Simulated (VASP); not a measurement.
The system is CuO.

```xyz
4
Lattice="2.0172 -2.1819 0.0000 2.0172 2.1819 0.0000 0.0000 0.0000 5.2238" Properties=species:S:1:pos:R:3 pbc="T T T"
Cu    1.0086   -1.0909    0.0000
Cu    1.0086    1.0909    2.6119
O     2.0172    0.0000    1.3059
O     2.0172    0.0000    3.9178
```

Base run:

```yaml
Program: VASP 6.6.1
Functional: LDA
Potentials_or_basis: VASP PAW LDA potentials, release 64 (Cu_sv_GW, O)
Cutoff: 820 eV
k_mesh: 9 × 9 × 5
Occupations: fermi-dirac, width 0.05 eV
Spin: no spin polarisation
```

Its results: band gap on the k mesh zero (bands 25 and 26 overlap by 0.84 eV); pressure -17.3 GPa.

Problem. The run is repeated on the same cell with these changes: functional from LDA to PBEsol; potentials or basis from VASP PAW LDA potentials, release 64 (Cu_sv_GW, O) to VASP PAW PBE potentials, release 64 (Cu_sv_GW, O). What comes out?

Solution. Band gap on the k mesh zero (bands 25 and 26 overlap by 0.84 eV); pressure -12.0 GPa.

Caveats: semilocal functionals often make such compounds metallic where correlation or magnetic order opens a gap, which also shifts bond lengths; the stress differs along the axes, from -21 to -14 GPa (at least some runs); the stress differs along the axes, from -15 to -9 GPa (at least some runs); the PAW data sets were made with another functional, which shifts forces and pressure a little (at least some runs).

Wall-clock times with 4 atoms in the input: PBEsol single point, 3.2 min on one MPI rank of AMD EPYC 7R13 (Zen 3); LDA single point, 3.4 min on one MPI rank of Intel Xeon Platinum 8259CL (Skylake/Cascade Lake). Launch command: `mpirun -np 1 vasp_std > vasp.out`. The times give a sense of scale, and aren't a controlled comparison. The hosts were shared with other jobs.
